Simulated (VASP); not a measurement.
Runs of VASP 6.6.1 on Sr. The structure is that of space group Fm-3m (No. 225), or close to it. The cells are those of the table. 

```tsv
level	spin	cell	k mesh	smearing	grid for exact exchange (PRECFOCK)	share of exact exchange	gap on the mesh (eV)	pressure (GPa)
revPBE	non-collinear, zero start, SOC	a = 4.331 Å, angles 60.0°, 1 atom	8 × 8 × 8	gaussian 0.025 eV	-	-	-	(a)
PBE0	off	a = 4.244 Å, angles 60.0°, 1 atom	4 × 4 × 4	fermi-dirac 0.05 eV	Normal	0.25	none	1.0
PBE0	off	a = 4.387 Å, angles 60.0°, 1 atom	4 × 4 × 4	fermi-dirac 0.05 eV	Normal	0.25	none	-0.4
PBE0	off	a = 4.274 Å, angles 60.0°, 1 atom	4 × 4 × 4	fermi-dirac 0.05 eV	Normal	0.25	none	(b)
PBE0	off	a = 4.359 Å, angles 60.0°, 1 atom	4 × 4 × 4	fermi-dirac 0.05 eV	Normal	0.25	none	-0.2
```

Alike in all rows: task single point; potentials or basis VASP PAW PBE potentials, release 64 (Sr_sv); cutoff (eV) 520.

Estimate the missing entries.

(a) -0.1; (b) 0.6.

Caveats: some runs use coarse meshes; the PAW data sets were made with another functional, which shifts forces and pressure a little.

A k mesh can miss the band edges, and rows without SOC leave out spin-orbit coupling on Sr.

A gap of «none» marks levels without a gap at the run's occupations.

Wall time of the runs: revPBE single point with spin-orbit coupling, 47 s on one MPI rank of Intel Xeon Platinum 8259CL (Skylake/Cascade Lake); PBE0 single point (4 runs), 98 s to 3.9 min each on one MPI rank of Intel Xeon Platinum 8488C (Sapphire Rapids). Each time covers all that its run computed. The hosts were shared with other jobs, which can slow a run.
